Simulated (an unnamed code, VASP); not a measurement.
**One calculation of MgH2, two programs**

Contents of INCAR:

```
SYSTEM = MgH2
PREC = Accurate ; ENCUT = 840
EDIFF = 1E-7 ; ISMEAR = 0
SIGMA = 0.15 ; LREAL = .False.
LASPH = .True. ; NELM = 120
ALGO = Normal ; ISIF = 3
LWAVE = .False. ; LCHARG = .False.
GGA = PE ; IBRION = 2
NSW = 36 ; EDIFFG = -0.08
GGA_COMPAT = .False. ; NELMIN = 4
```

Contents of KPOINTS:

```
Automatic mesh
0
Gamma
  5 5 3
  0 0 0
```

File POSCAR:

```
MgH2
1.0
    2.9053677300      0.0000000000      0.0000000000
   -1.4526838600      2.5161222600      0.0000000000
    0.0000000000      0.0000000000      4.2584140500
Mg H
1 2
Direct
    0.0000000000      0.0000000000      0.0000000000
    0.0000000000      0.0000000000      0.6581086900
    0.0000000000      0.0000000000      0.3418913100
```

Input for the unnamed code:

```yaml
crystal:
  lattice:
    - [2.90536773, 0.0, 0.0]
    - [-1.45268386, 2.51612226, 0.0]
    - [0.0, 0.0, 4.25841405]
  atoms:
    - { symbol: Mg, position: [0.0, 0.0, 0.0] }
    - { symbol: H, position: [0.0, 0.0, 0.65810869] }
    - { symbol: H, position: [0.0, 0.0, 0.34189131] }
basis:
  ecutwfc: 420
kpoints:
  mp_grid: { grid: [5, 5, 3] }
hamiltonian:
  xc: pbe
scf:
  occupations: { method: gaussian, width: 0.15 }
  lower_state_search: "off"
output:
  forces: true
  stress: true
  eigenvalues: true
relax:
  adjacent_minimum: "off"
  f_tol: 0.08
  max_steps: 16
  cell: { stress_tol: 0.8 }
```

Alike in both runs: task relaxation of cell and atoms; functional PBE; k mesh 5 × 5 × 3; occupations gaussian, width 0.15 eV; no spin polarisation.

```csv
,VASP,unnamed code
version,VASP 6.6.1,unnamed code
potentials or method,"VASP PAW PBE potentials, release 64 (Mg_sv, H)","scalar-relativistic, plane waves, PAW"
plane-wave cutoff (eV),840,420
valence electrons in the cell,12,12
```

```csv
,VASP,unnamed code,unnamed code less VASP
"gap on the k mesh at the Fermi level, each at its own relaxed structure (eV)",none,none,-
relaxed volume (Å³/atom),15.22,16.68,+1.460
relaxed length of the cell vector where the two differ most in proportion (Å),5.760,6.213,+0.4532
```

A gap of «none» marks a metal or a gap that the smearing closes. One of these differences is far larger than is usual between the two programs; its cause wasn't traced.

The k mesh is coarse, so the values compare programs but aren't converged. Noted on VASP's run: the volume moved by over 15 %.

Cost of the runs:

- unnamed code: 7.8 s of wall time on 1 thread of an Arm Neoverse V1, started by `dft run input.yaml --threads 1 --pin off --max-ram 2560MiB --backend cpu --events-out ev --progress --plain --runs-dir out`.

Each run was timed once on a shared host, so it is rough. The unnamed code's time covers its whole relaxation, of 15 steps. The unnamed code was a development build. These times show the scale of the cost.
